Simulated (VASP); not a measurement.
The system is CaF2.

```
CELL_PARAMETERS angstrom
0.00000 2.71959 2.71959
2.71959 0.00000 2.71959
2.71959 2.71959 0.00000
ATOMIC_POSITIONS crystal
Ca 0.00000 0.00000 0.00000
F 0.25000 0.25000 0.25000
F 0.75000 0.75000 0.75000
```

Program: VASP 6.6.1. Alike in all runs: task single point; no spin polarisation; cell as given; k mesh 4 × 4 × 4; smearing gaussian 0.01 eV.

Question: Order these runs on this cell by their band gap on the k mesh, lowest first.
A. level HSE06; potentials or basis VASP PAW PBE potentials, release 64 (Ca_sv, F); cutoff (eV) 520; grid for exact exchange (PRECFOCK) Normal; share of exact exchange 0.25; screening parameter 0.2079 1/Å
B. level PBE; potentials or basis VASP PAW PBE potentials, release 64 (Ca_sv, F); cutoff (eV) 600
C. level r2SCAN; potentials or basis VASP PAW PBE potentials, release 64 (Ca_sv, F); cutoff (eV) 660
D. level LDA; potentials or basis VASP PAW LDA potentials, release 64 (Ca_sv, F); cutoff (eV) 600

Answer: D (6.98 eV), B (7.36 eV), C (8.03 eV), A (9.42 eV).

Caveats: all runs use coarse meshes.

A k mesh can miss the band edges.

Wall-clock times with 3 atoms in the input: LDA single point, 4.9 s; PBE single point, 5.6 s; r2SCAN single point, 22 s; HSE06 single point, 6.5 min. They ran on one MPI rank of Intel Xeon Platinum 8488C (Sapphire Rapids). The times give a sense of scale, and aren't a controlled comparison. The hosts were shared, so the times are rough.
